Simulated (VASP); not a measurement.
# CdTe in VASP: a series of runs

The runs below take CdTe through single point, with PBE.

Program: VASP 6.6.1. These are calculated values, not measurements. Logs are shortened: lines on timing, memory, paths and dates and some standing lists are left out, and cuts for length are marked.

### 1 The cell of the first run

The cell holds a slab with vacuum, 2 atoms: a = 4.678 Å, b = 6.616 Å, c = 16.000 Å, α = 90.00°, β = 90.00°, γ = 90.00°.

### 2 Single point, PBE

INCAR reads:

```
  PREC = Accurate
  ENCUT = 400
  EDIFF = 1E-6
  ISMEAR = -1
  SIGMA = 0.02
  LREAL = False
  LASPH = True
  NELM = 120
  ALGO = Normal
  ISIF = 2
  LWAVE = False
  LCHARG = False
  LDIPOL = True
  IDIPOL = 3
  DIPOL = 0.5 0.5 0.500
  GGA = PE
  NBANDS = 16
  GGA_COMPAT = False
  NELMDL = -8
```

KPOINTS reads:

```
regular mesh
0
Gamma
  6 4 1
```

POSCAR reads:

```
CdTe
1.0
    4.6780529409      0.0000000000      0.0000000000
    0.0000000000      6.6157659146      0.0000000000
    0.0000000000      0.0000000000     16.0000000000
Cd Te
1 1
Direct
    0.2500000000      0.1250000000      0.5000000000
    0.7500000000      0.8750000000      0.5000000000
```

Potentials or basis: VASP PAW PBE potentials, release 64 (Cd, Te).

Started as:

```console
> cat potpaw_PBE.64/Cd/POTCAR potpaw_PBE.64/Te/POTCAR > POTCAR
> mpirun -np 1 vasp_std > vasp.out
```

OUTCAR:

```text
PREC = Accurate
   ENCUT = 400
   EDIFF = 1E-6
   ISMEAR = -1
   LREAL = False
   LASPH = True
   NELM = 120
   ISIF = 2
   GGA = PE
   NELMDL = -8

 ion  position               nearest neighbor table
   1  0.250  0.125  0.500-   2 2.86   2 2.86
   2  0.750  0.875  0.500-   1 2.86   1 2.86

  LATTYP: Found a simple orthorhombic cell.
 ALAT       =     4.6780529409
 B/A-ratio  =     1.4142135624
 C/A-ratio  =     3.4202263639

  Lattice vectors:

 A1 = (   4.6780529409,   0.0000000000,   0.0000000000)
 A2 = (   0.0000000000,   6.6157659146,   0.0000000000)
 A3 = (   0.0000000000,   0.0000000000,  16.0000000000)

Analysis of symmetry for initial positions (statically):
=====================================================================
 Subroutine PRICEL returns:
 Original cell was already a primitive cell.

 Routine SETGRP: Setting up the symmetry group for a
 simple orthorhombic supercell.

 Subroutine GETGRP returns: Found  4 space group operations
 (whereof  2 operations were pure point group operations)
 out of a pool of  8 trial point group operations.

The static configuration has the point symmetry C_1h.
 The point group associated with its full space group is C_2v.

Analysis of symmetry for dynamics (positions and initial velocities):
=====================================================================
 Subroutine PRICEL returns:
 Original cell was already a primitive cell.

 Routine SETGRP: Setting up the symmetry group for a
 simple orthorhombic supercell.

 Subroutine GETGRP returns: Found  4 space group operations
 (whereof  2 operations were pure point group operations)
 out of a pool of  8 trial point group operations.

The dynamic configuration has the point symmetry C_1h.
 The point group associated with its full space group is C_2v.

 Subroutine INISYM returns: Found  4 space group operations
 (whereof  2 operations are pure point group operations),
 and found     1 'primitive' translations

----------------------------------------------------------------------------------------

                                     Primitive cell

  volume of cell :     495.1825

  direct lattice vectors                    reciprocal lattice vectors
     4.678052941  0.000000000  0.000000000     0.213764148  0.000000000  0.000000000
     0.000000000  6.615765915  0.000000000     0.000000000  0.151154078  0.000000000
     0.000000000  0.000000000 16.000000000     0.000000000  0.000000000  0.062500000

  length of vectors
     4.678052941  6.615765915 16.000000000     0.213764148  0.151154078  0.062500000

  position of ions in fractional coordinates (direct lattice)
     0.250000000  0.125000000  0.500000000
     0.750000000  0.875000000  0.500000000

  ion indices of the primitive-cell ions
   primitive index   ion index
                 1           1
                 2           2

----------------------------------------------------------------------------------------

 KPOINTS: regular mesh

Automatic generation of k-mesh.
 Grid dimensions read from file:
 generate k-points for:    6    4    1

 Generating k-lattice:

  Cartesian coordinates                     Fractional coordinates (reciprocal lattice)
     0.035627358  0.000000000  0.000000000     0.166666667  0.000000000  0.000000000
     0.000000000  0.037788520  0.000000000     0.000000000  0.250000000  0.000000000
     0.000000000  0.000000000  0.062500000     0.000000000  0.000000000  1.000000000

  Length of vectors
     0.035627358  0.037788520  0.062500000

  Shift w.r.t. Gamma in fractional coordinates (k-lattice)
     0.000000000  0.000000000  0.000000000

 Subroutine IBZKPT returns following result:
 ===========================================

 Found     12 irreducible k-points:

 Following reciprocal coordinates:
            Coordinates               Weight
  0.000000  0.000000  0.000000      1.000000
  0.166667  0.000000  0.000000      2.000000
  0.333333  0.000000  0.000000      2.000000
  0.500000  0.000000  0.000000      1.000000
  0.000000  0.250000  0.000000      2.000000
  0.166667  0.250000  0.000000      4.000000
  0.333333  0.250000  0.000000      4.000000
  0.500000  0.250000  0.000000      2.000000
  0.000000  0.500000  0.000000      1.000000
  0.166667  0.500000  0.000000      2.000000
  0.333333  0.500000  0.000000      2.000000
  0.500000  0.500000  0.000000      1.000000
   k-points           NKPTS =     12   k-points in BZ     NKDIM =     12   number of bands    NBANDS=     16
   number of dos      NEDOS =    301   number of ions     NIONS =      2
   total plane-waves  NPLWV = 165888
   dimension x,y,z NGX =    32 NGY =   48 NGZ =  108
   dimension x,y,z NGXF=    64 NGYF=   96 NGZF=  216
   ions per type =               1   1
   NGX,Y,Z   is equivalent  to a cutoff of  11.37, 12.06, 11.22 a.u.
   NGXF,Y,Z  is equivalent  to a cutoff of  22.74, 24.12, 22.44 a.u.
 SYSTEM =  unknown system
   PREC   = accura    normal or accurate (medium, high low for compatibility)
   ISTART =      0    job   : 0-new  1-cont  2-samecut
   ICHARG =      2    charge: 1-file 2-atom 10-const
   ISPIN  =      1    spin polarized calculation?
   LNONCOLLINEAR =      F non collinear calculations
   LSORBIT =      F    spin-orbit coupling
   LASPH  =      T    aspherical Exc in radial PAW
   ENCUT  =  400.0 eV  29.40 Ry    5.42 a.u.   7.63 10.79 26.09*2*pi/ulx,y,z
   NELM   =    120;   NELMIN=  2; NELMDL= -8     # of ELM steps
   EDIFF  = 0.1E-05   stopping-criterion for ELM
   LREAL  =      F    real-space projection
   EDIFFG = 0.1E-04   stopping-criterion for IOM
   NSW    =      0    number of steps for IOM
   IBRION =     -1    ionic relax: 0-MD 1-quasi-New 2-CG
   NFREE  =      0    steps in history (QN), initial steepest desc. (CG)
   ISIF   =      2    stress and relaxation
   ISYM   =      2    0-nonsym 1-usesym 2-fastsym
   POTIM  = 0.5000    time-step for ionic-motion
   TEBEG  =    0.0;   TEEND  =   0.0 temperature during run
   PSTRESS=    0.0 pullay stress
   NELECT =      18.0000    total number of electrons
   NUPDOWN=      -1.0000    fix difference up-down
   EMIN   =  10.00;   EMAX   =-10.00  energy-range for DOS
   EFERMI =   0.00;   METHOD = LEGACY
   ISMEAR =    -1;   SIGMA  =   0.02  broadening in eV -4-tet -1-fermi 0-gaus
   EFERMI_NEDOS =   21; number of points for ismear=-14 and -15
   IALGO  =     38    algorithm
   IMIX   =      4    mixing-type and parameters
     AMIX     =   0.40;   BMIX     =  1.00
     AMIX_MAG =   1.60;   BMIX_MAG =  1.00
  volume/ion in A,a.u.               =     247.59      1670.83
  Fermi-wavevector in a.u.,A,eV,Ry     =   0.542305  1.024809  4.001407  0.294095
  Thomas-Fermi vector in A             =   1.570275
   LORBIT       =      0    0 simple, 1 ext, 2 COOP (PROOUT), +10 PAW based schemes
   GGA     = PE    functional components
   LHFCALC =     F    Hartree Fock is set to
   AEXX    =    0.0000 exact exchange contribution
   IVDW    =     0    specifies the selected vdW correction
   LEPSILON=     F    determine dielectric tensor
   LRPA    =     F    only Hartree local field effects (RPA)
 non-spin polarized calculation
  energy-cutoff  :      400.00
  volume of cell :      495.18
 maximum number of plane-waves:      9023
 NGX is ok and might be reduce to    32
   NGX = 15   NGY = 21   NGZ = 53

 dipolmoment           0.000000      0.000000     -0.000000 electrons x Angstroem

 number of electron      17.9999998 magnetization

 dipolmoment           0.000000      0.000000      0.000000 electrons x Angstroem

 Free energy of the ion-electron system (eV)
  ---------------------------------------------------
  ext. energy  EPLUGINS =         0.00000000
  ---------------------------------------------------
  free energy    TOTEN  =        -3.19308581 eV

  energy without entropy =       -3.19308580  energy(sigma->0) =       -3.19308581

 E-fermi :  -3.7535     XC(G=0):  -2.0251

 val. band max:       -4.0891782694   @ k =   0.5000   0.5000   0.0000
 cond. band min:      -3.4388348280   @ k =   0.5000   0.5000   0.0000
 fundamental gap:      0.6503434413
 Fermi energy:        -3.7534857167

 k-point     1 :       0.0000    0.0000    0.0000
  band No.  band energies     occupation
      1     -13.9336      2.00000
      2     -12.3933      2.00000
      3     -12.3156      2.00000
      4     -12.3047      2.00000
      5     -12.2077      2.00000
      6     -12.0899      2.00000
[... 8 lines left out ...]
     15       1.6904      0.00000
     16       2.2341      0.00000

 k-point     2 :       0.1667    0.0000    0.0000
  band No.  band energies     occupation
      1     -13.9112      2.00000
      2     -12.3697      2.00000
      3     -12.3066      2.00000
      4     -12.3034      2.00000
      5     -12.2136      2.00000
      6     -12.0552      2.00000
[... 8 lines left out ...]
     15       1.4745      0.00000
     16       1.9885      0.00000

 k-point     3 :       0.3333    0.0000    0.0000
  band No.  band energies     occupation
      1     -13.8698      2.00000
      2     -12.3384      2.00000
      3     -12.3007      2.00000
      4     -12.2650      2.00000
      5     -12.2252      2.00000
      6     -11.9733      2.00000
[... 8 lines left out ...]
     15       1.9293      0.00000
     16       2.4591      0.00000

 k-point     4 :       0.5000    0.0000    0.0000
  band No.  band energies     occupation
      1     -13.8509      2.00000
      2     -12.3316      2.00000
      3     -12.2992      2.00000
      4     -12.2329      2.00000
      5     -12.2312      2.00000
      6     -11.9217      2.00000
[... 8 lines left out ...]
     15       2.3489      0.00000
     16       2.3637      0.00000

 k-point     5 :       0.0000    0.2500    0.0000
  band No.  band energies     occupation
      1     -13.9305      2.00000
      2     -12.3935      2.00000
      3     -12.3148      2.00000
      4     -12.3048      2.00000
      5     -12.2077      2.00000
      6     -12.0901      2.00000
[... 8 lines left out ...]
     15       1.8682      0.00000
     16       2.0292      0.00000

 k-point     6 :       0.1667    0.2500    0.0000
  band No.  band energies     occupation
      1     -13.9091      2.00000
      2     -12.3695      2.00000
      3     -12.3063      2.00000
      4     -12.3035      2.00000
      5     -12.2135      2.00000
      6     -12.0543      2.00000
[... 8 lines left out ...]
     15       1.5616      0.00000
     16       2.1356      0.00000

 k-point     7 :       0.3333    0.2500    0.0000
  band No.  band energies     occupation
      1     -13.8696      2.00000
      2     -12.3376      2.00000
      3     -12.3008      2.00000
      4     -12.2649      2.00000
      5     -12.2252      2.00000
      6     -11.9696      2.00000
[... 8 lines left out ...]
     15       1.9595      0.00000
     16       2.5476      0.00000

 k-point     8 :       0.5000    0.2500    0.0000
  band No.  band energies     occupation
      1     -13.8517      2.00000
      2     -12.3309      2.00000
      3     -12.2993      2.00000
      4     -12.2329      2.00000
      5     -12.2311      2.00000
      6     -11.9164      2.00000
[... 8 lines left out ...]
     15       2.4185      0.00000
     16       2.5560      0.00000

 k-point     9 :       0.0000    0.5000    0.0000
  band No.  band energies     occupation
      1     -13.9274      2.00000
      2     -12.3938      2.00000
      3     -12.3141      2.00000
      4     -12.3049      2.00000
      5     -12.2076      2.00000
      6     -12.0903      2.00000
[... 8 lines left out ...]
     15       1.6866      0.00000
     16       1.8552      0.00000

 k-point    10 :       0.1667    0.5000    0.0000
  band No.  band energies     occupation
      1     -13.9069      2.00000
      2     -12.3692      2.00000
      3     -12.3059      2.00000
      4     -12.3037      2.00000
      5     -12.2135      2.00000
      6     -12.0534      2.00000
[... 8 lines left out ...]
     15       1.6919      0.00000
     16       1.8360      0.00000

 k-point    11 :       0.3333    0.5000    0.0000
  band No.  band energies     occupation
      1     -13.8695      2.00000
      2     -12.3369      2.00000
      3     -12.3008      2.00000
      4     -12.2649      2.00000
      5     -12.2252      2.00000
      6     -11.9660      2.00000
[... 8 lines left out ...]
     15       2.1872      0.00000
     16       2.5352      0.00000

 k-point    12 :       0.5000    0.5000    0.0000
  band No.  band energies     occupation
      1     -13.8525      2.00000
      2     -12.3304      2.00000
      3     -12.2993      2.00000
      4     -12.2329      2.00000
      5     -12.2312      2.00000
      6     -11.9111      2.00000
[... 8 lines left out ...]
     15       2.5057      0.00000
     16       2.5861      0.00000

------------------------ aborting loop because EDIFF is reached ----------------------------------------

 vacuum level on the upper side and lower side of the slab       (xc-potential included)        -0.008        -0.008

  FORCE on cell =-STRESS in cart. coord.  units (eV):
  Direction    XX          YY          ZZ          XY          YZ          ZX
  --------------------------------------------------------------------------------------
  -------------------------------------------------------------------------------------
  Total       -2.0754657     -2.5754863     -0.1326506      0.0000000      0.0000000      0.0000000
  in kB       -6.7152302     -8.3330613     -0.4291948      0.0000000      0.0000000      0.0000000
  external PRESSURE =      -5.1591621 kB  Pullay stress =       0.0000000 kB

 VOLUME and BASIS-vectors are now :
 -----------------------------------------------------------------------------
  energy-cutoff  :      400.00
  volume of cell :      495.18
      direct lattice vectors                 reciprocal lattice vectors
     4.678052941  0.000000000  0.000000000     0.213764148  0.000000000  0.000000000
     0.000000000  6.615765915  0.000000000     0.000000000  0.151154078  0.000000000
     0.000000000  0.000000000 16.000000000     0.000000000  0.000000000  0.062500000

 POSITION                                       TOTAL-FORCE (eV/Angst)
 -----------------------------------------------------------------------------------
      1.16951      0.82697      8.00000         0.000000     -1.314695      0.000000
      3.50854      5.78880      8.00000         0.000000      1.314695      0.000000
 -----------------------------------------------------------------------------------
    total drift:                                0.000000     -0.000087      0.000000

  FREE ENERGIE OF THE ION-ELECTRON SYSTEM (eV)
  ---------------------------------------------------
  free  energy   TOTEN  =        -3.1930858120 eV

  energy  without entropy=       -3.1930858034  energy(sigma->0) =       -3.19308581

 vacuum level on the upper side and lower side of the slab         1.068         1.068
```

Wall time 1.9 min (1 thread of Intel Xeon (Emerald Rapids), shared host); peak memory 0.43 GiB.

What came out:

```yaml
Free_energy: -3.1931 eV
Largest_force: 1.315 eV/Å
Band_gap_on_the_k_mesh: 0.65 eV
```

Forces on the atoms (eV/Å):
```
Cd   0.000 -1.315  0.000
Te   0.000  1.315  0.000
```

Levels at points of the mesh, in eV from the valence-band top:
```tsv
k point	band 6	band 7	band 8	band 9	band 10	band 11	band 12	band 13
(0.00, 0.00, 0.00)	-8.00	-2.16	-0.51	-0.47	0.74	3.81	3.89	4.63
(0.50, 0.00, 0.00)	-7.83	-3.31	-0.93	-0.01	1.05	3.37	4.13	4.98
(0.00, 0.50, 0.00)	-8.00	-2.40	-0.47	-0.44	1.48	3.38	3.56	5.28
(0.50, 0.50, 0.00)	-7.82	-3.26	-1.10	0.00	0.65	3.51	5.47	6.16
```

Caveat: semilocal functionals underestimate gaps, and a narrow one can read as zero; spin-orbit coupling is left out, which moves the levels of the heavy elements.

### 3 Single point, PBE

This run uses another cell than the first one.

INCAR reads:

```
SYSTEM = CdTe
PREC     = Accurate       ! precision mode
ENCUT    = 400            ! plane-wave cutoff, eV
EDIFF    = 1E-6           ! SCF threshold, eV
ISMEAR   = -1             ! smearing method
SIGMA    = 0.02           ! smearing width, eV
LREAL    = .False.        ! projectors in reciprocal space
LASPH    = .True.         ! aspherical terms in the spheres
NELM     = 120            ! most SCF steps
ALGO     = Normal         ! electronic algorithm
ISIF     = 2              ! what is computed and relaxed
LWAVE    = .False.        ! write WAVECAR
LCHARG   = .False.        ! write CHGCAR
LDIPOL   = .True.       
IDIPOL   = 3            
DIPOL    = 0.5 0.5 0.500
GGA      = PE             ! functional
NBANDS   = 16             ! bands
GGA_COMPAT= .False.      
NELMDL   = -8
```

KPOINTS reads:

```
regular mesh
0
Gamma
  6 4 1
  0 0 0
```

Changes to POSCAR since step 2:

```diff
@@ -4,3 +4,3 @@
     0.0000000000      6.6157659146      0.0000000000
-    0.0000000000      0.0000000000     16.0000000000
+    0.0000000000      0.0000000000      7.0000000000
 Cd Te
```

Potentials or basis: VASP PAW PBE potentials, release 64 (Cd, Te).

Started as:

```console
> cat potpaw_PBE.64/Cd/POTCAR potpaw_PBE.64/Te/POTCAR > POTCAR
> mpirun -np 1 vasp_std > vasp.out
```

Run time: 55 s. Hardware: 1 thread of Intel Xeon (Emerald Rapids), shared host; peak memory 0.25 GiB.

It converged, with:

| Item | Value |
| --- | --- |
| Free energy | -3.1275 eV |
| Largest force | 1.322 eV/Å |
| Band gap on the k mesh | 0.57 eV |

Forces on the atoms (eV/Å):
```
Cd   0.000 -1.322  0.000
Te   0.000  1.322  0.000
```

Levels at points of the mesh, in eV from the valence-band top:
| k point | band 6 | band 7 | band 8 | band 9 | band 10 | band 11 | band 12 | band 13 |
| --- | --- | --- | --- | --- | --- | --- | --- | --- |
| (0.00, 0.00, 0.00) | -8.06 | -2.22 | -0.51 | -0.50 | 0.66 | 3.73 | 4.16 | 4.36 |
| (0.50, 0.00, 0.00) | -7.88 | -3.37 | -0.98 | -0.01 | 0.98 | 3.50 | 3.95 | 4.82 |
| (0.00, 0.50, 0.00) | -8.06 | -2.46 | -0.48 | -0.46 | 1.41 | 3.23 | 3.81 | 4.92 |
| (0.50, 0.50, 0.00) | -7.87 | -3.32 | -1.15 | 0.00 | 0.57 | 3.61 | 5.26 | 6.18 |

Caveat: semilocal functionals underestimate gaps, and a narrow one can read as zero; spin-orbit coupling is left out, which moves the levels of the heavy elements.
